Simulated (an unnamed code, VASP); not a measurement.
## PbS in VASP and in the unnamed code

File POSCAR:

```
PbS
1.0
    0.0000000000      2.9872327164      2.9872327164
    2.9872327164      0.0000000000      2.9872327164
    2.9872327164      2.9872327164      0.0000000000
Pb S
1 1
Direct
    0.0000000000      0.0000000000      0.0000000000
    0.5000000000      0.5000000000      0.5000000000
```

INCAR.step1

```
SYSTEM = PbS
PREC     = Accurate       ! precision mode
ENCUT    = 520            ! plane-wave cutoff, eV
EDIFF    = 1E-5           ! SCF threshold, eV
ISMEAR   = 0              ! smearing method
SIGMA    = 0.01           ! smearing width, eV
LREAL    = .False.        ! projectors in reciprocal space
LASPH    = .True.         ! aspherical terms in the spheres
NELM     = 80             ! most SCF steps
ALGO     = Normal         ! electronic algorithm
ISIF     = 2              ! what is computed and relaxed
LWAVE    = .True.         ! write WAVECAR
GGA      = PE             ! functional
NBANDS   = 17             ! bands
```

File INCAR.step2:

```
SYSTEM = PbS
PREC     = Accurate       ! precision mode
ENCUT    = 520            ! plane-wave cutoff, eV
EDIFF    = 1E-7           ! SCF threshold, eV
ISMEAR   = 0              ! smearing method
SIGMA    = 0.01           ! smearing width, eV
LREAL    = .False.        ! projectors in reciprocal space
LASPH    = .True.         ! aspherical terms in the spheres
NELM     = 80             ! most SCF steps
ALGO     = Normal         ! electronic algorithm
ISIF     = 2              ! what is computed and relaxed
LWAVE    = .False.        ! write WAVECAR
LCHARG   = .True.         ! write CHGCAR
GGA      = PE             ! functional
LHFCALC  = .True.         ! exact exchange
AEXX     = 0.3            ! exact-exchange fraction
PRECFOCK = Normal       
LELF     = .True.         ! ELF
LVHAR    = .True.       
ISTART   = 1            
NBANDS   = 17             ! bands
```

File KPOINTS:

```
Automatic mesh
0
Gamma
  4 4 4
  0 0 0
```

Input for the unnamed code:

```yaml
crystal:
  lattice:
    - [0.0, 2.9872327164, 2.9872327164]
    - [2.9872327164, 0.0, 2.9872327164]
    - [2.9872327164, 2.9872327164, 0.0]
  atoms:
    - { symbol: Pb, position: [0.0, 0.0, 0.0] }
    - { symbol: S, position: [0.5, 0.5, 0.5] }
kpoints:
  mp_grid: { grid: [4, 4, 4] }
hamiltonian:
  xc: { exchange: pbe, correlation: pbe, exx: { coeff: 0.3 } }
scf:
  occupations: { method: fixed }
  n_extra_bands: 4
output:
  forces: true
  stress: true
  eigenvalues: true
```

Alike in both runs: task single point; functional PBE-based global hybrid with a share of 0.3 of exact exchange; k mesh 4 × 4 × 4; no spin polarisation.

|  | VASP | unnamed code |
| --- | --- | --- |
| version | VASP 6.6.1 | unnamed code |
| potentials or method | VASP PAW PBE potentials, release 64 (Pb_d, S) | plane waves |
| plane-wave cutoff (eV) | 520 | 420 |
| occupations | gaussian, width 0.01 eV | fixed |
| valence electrons in the cell | 20 | 20 |

The unnamed code gave:

| Quantity | Value |
| --- | --- |
| gap on the k mesh at the Fermi level (eV) | 1.72 |
| pressure (GPa) | -0.2 |

Q: What did VASP give for the same quantities?

A: gap on the k mesh at the Fermi level (eV): 1.80; pressure (GPa): -0.5.

VASP's potentials were made for PBE, not for PBE-based global hybrid. The unnamed code's warnings: stress exchange threshold loose, stress scf threshold loose.

The k mesh is coarse, so the values compare programs but aren't converged. Spin-orbit coupling is off throughout.

Run times:

|  | VASP | unnamed code |
| --- | --- | --- |
| wall time | not given | 5.5 s |
| run on | 1 core | 4 threads |
| processor | Intel Xeon 6975P-C (Granite Rapids) | Arm Neoverse V1 |
| launch command | `mpirun -np 1 vasp_std > vasp.out` | `dft run input.yaml --threads 4 --pin off --max-ram 3686MiB --backend cpu --events-out ev --progress --plain --runs-dir out` |

Each time is that of a single run on a shared host, so it is rough. A run may also have computed things that aren't shown. The unnamed code was a development build.
